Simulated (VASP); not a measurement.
A run of VASP 6.6.1 is set up as follows.

INCAR

```
SYSTEM = MgS
  PREC = Accurate
  ENCUT = 600
  EDIFF = 1E-6
  ISMEAR = 0
  SIGMA = 0.01
  LREAL = .FALSE.
  LASPH = .TRUE.
  NELM = 200
  ALGO = Normal
  ISIF = 2
  LWAVE = .FALSE.
  LCHARG = .FALSE.
  MAGMOM = 0 0 0 0 0 0
  LORBIT = 11
  LSORBIT = .TRUE.
  GGA_COMPAT = .FALSE.
  LORBMOM = .TRUE.
  GGA = PS
  NBANDS = 20
```

Contents of KPOINTS:

```
Automatic mesh
0
G
  6 6 6
  0 0 0
```

File POSCAR:

```
MgS
1.0
    0.0000000000      2.7974445220      2.7974445220
    2.7974445220      0.0000000000      2.7974445220
    2.7974445220      2.7974445220      0.0000000000
Mg S
1 1
Direct
    0.0000000000      0.0000000000      0.0000000000
    0.2500000000      0.2500000000      0.2500000000
```

Potentials or basis: VASP PAW PBE potentials, release 64 (Mg, S).

Command:

```sh
$ cat potpaw_PBE.64/Mg/POTCAR potpaw_PBE.64/S/POTCAR > POTCAR
$ mpirun -np 1 vasp_ncl > vasp.out
```

(1) Estimate the net moment.

(2) What does it give for the pressure?

Answers

(1) 0.00 μB per cell.

(2) 1.8 GPa.

Caveat: the PAW data sets were made with another functional, which shifts forces and pressure a little.

The PBEsol single point with spin-orbit coupling behind this (2 atoms in its input) took 29 s (wall time) on one MPI rank of Intel Xeon (Emerald Rapids). The host was shared with other jobs, which can slow a run.
